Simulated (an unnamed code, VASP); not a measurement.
# LiZrN: VASP beside the unnamed code

```
Li Zr N
1.0
     4.02037   -0.00054   -0.00174
    -0.00062    4.01489   -0.00516
    -0.00543   -0.01389   14.09358
Li Zr N
4 4 4
Direct
  0.00135 0.49943 0.28814
  0.99848 0.50026 0.78812
  0.50145 0.99933 0.21184
  0.49831 0.99962 0.71190
  0.00110 0.50185 0.05083
  0.99936 0.49934 0.55088
  0.49906 0.99852 0.44915
  0.50072 0.00104 0.94915
  0.99919 0.99881 0.49991
  0.00090 0.00143 0.99983
  0.49911 0.49886 0.50012
  0.50097 0.50152 0.00013
```

Change from the starting cell: cell x2, atoms moved at random (sigma 0.1 Å) and cell strained at random (1.5 %), then relaxed without symmetry.

Alike in both runs: functional PBE; k mesh 6 × 6 × 2; occupations gaussian, width 0.2 eV; no spin polarisation.

The unnamed code relaxed the structure, and its values are those at the end. VASP's run is a single point on that final structure, the one shown.

|  | VASP | unnamed code |
| --- | --- | --- |
| version | VASP 6.6.1 | unnamed code |
| potentials or method | VASP PAW PBE potentials, release 64 (Li_sv, Zr_sv, N), cutoff 520 eV | scalar-relativistic, plane waves, PAW |
| valence electrons in the cell | 80 | 80 |

|  | VASP | unnamed code | unnamed code less VASP |
| --- | --- | --- | --- |
| gap on the k mesh at the Fermi level (eV) | none | none | - |
| rms of the force components (eV/Å) | 0.009 | 0.003 | -0.0063 |

A gap of «none» marks a metal or a gap that the smearing closes.

Noted on VASP's run: the cutoff is under 1.25 times that of the potentials, so the pressure is a little rough.

How long it took:

|  | VASP | unnamed code |
| --- | --- | --- |
| wall time | not given | 8.7 min |
| run on | 1 core | 1 thread |
| processor | Intel Xeon 6975P-C (Granite Rapids) | Intel Xeon at 2.5 GHz (Skylake/Cascade Lake) |
| launch command | `mpirun -np 1 vasp_std > vasp.out` | `dft run input.yaml --threads 1 --pin off --max-ram 2560MiB --backend cpu --events-out ev --progress --plain --runs-dir out` |

Each run was timed once on a host shared with other jobs, which can slow it. The unnamed code's time covers its whole relaxation, of 6 steps. The unnamed code was a development build.
